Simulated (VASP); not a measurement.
A run of VASP 6.6.1 is set up as follows.

File INCAR:

```
SYSTEM = Yb
  PREC = Accurate
  ENCUT = 520
  EDIFF = 1E-8
  ISMEAR = -1
  SIGMA = 0.05
  LREAL = .FALSE.
  LASPH = .TRUE.
  NELM = 60
  ALGO = Normal
  ISIF = 2
  LWAVE = .FALSE.
  LCHARG = .FALSE.
  GGA = PE
  LEFG = .TRUE.
  NBANDS = 18
```

The input KPOINTS:

```
Automatic mesh
0
G
  15 15 15
  0 0 0
```

Contents of POSCAR:

```
Yb
1.0
   -2.0793297328      2.0793297328      2.0793297328
    2.0793297328     -2.0793297328      2.0793297328
    2.0793297328      2.0793297328     -2.0793297328
Yb
1
Direct
    0.0000000000      0.0000000000      0.0000000000
```

Potentials or basis: VASP PAW PBE potentials, release 64 (Yb).

Command:

```sh
$ cat potpaw_PBE.64/Yb/POTCAR > POTCAR
$ mpirun -np 1 vasp_std > vasp.out
```

Estimate the pressure.

-1.0 GPa.

Predict the band gap on the k mesh.

zero (bands 12 and 13 overlap by 0.64 eV).

Caveat: spin-orbit coupling is left out, which moves the levels of the heavy elements. Spin polarisation is off, so any magnetic state and its effect on volume and gap are missing.

Run time: the VASP run behind this needed 3.2 min of wall time on one MPI rank of Intel Xeon Platinum 8488C (Sapphire Rapids). The host was shared with other jobs.
